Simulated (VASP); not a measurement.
W, 12 atoms in the cell. The cell holds a slab with vacuum, 12 atoms: a = 5.514 Å, b = 5.514 Å, c = 20.502 Å, α = 90.00°, β = 90.00°, γ = 109.47°. 

```yaml
Program: VASP 6.6.1
Task: single point
Functional: PBE
Potentials_or_basis: VASP PAW PBE potentials, release 64 (W_sv)
Cutoff: 520 eV
k_mesh: 4 × 4 × 1
Occupations: gaussian, width 0.1 eV
Spin: no spin polarisation
Dipole_correction: yes
Further_INCAR_settings: ALGO = Normal; EDIFF = 1e-06; NBANDS = 96
```

Potentials or basis: VASP PAW PBE potentials, release 64 (W_sv).

Run with:

```bash
$ cat potpaw_PBE.64/W_sv/POTCAR > POTCAR
$ mpirun -np 1 vasp_std > vasp.out
```

Hardware: 1 thread of Intel(R) Xeon(R) 6975P-C (Granite Rapids) (shared host).

**Question.** How long does it take, and how much memory?

**Answer.** It took 13 min on 1 thread of Intel(R) Xeon(R) 6975P-C (Granite Rapids) (shared host), peak memory 0.72 GiB. Counts: scf iterations 26, k points 7.
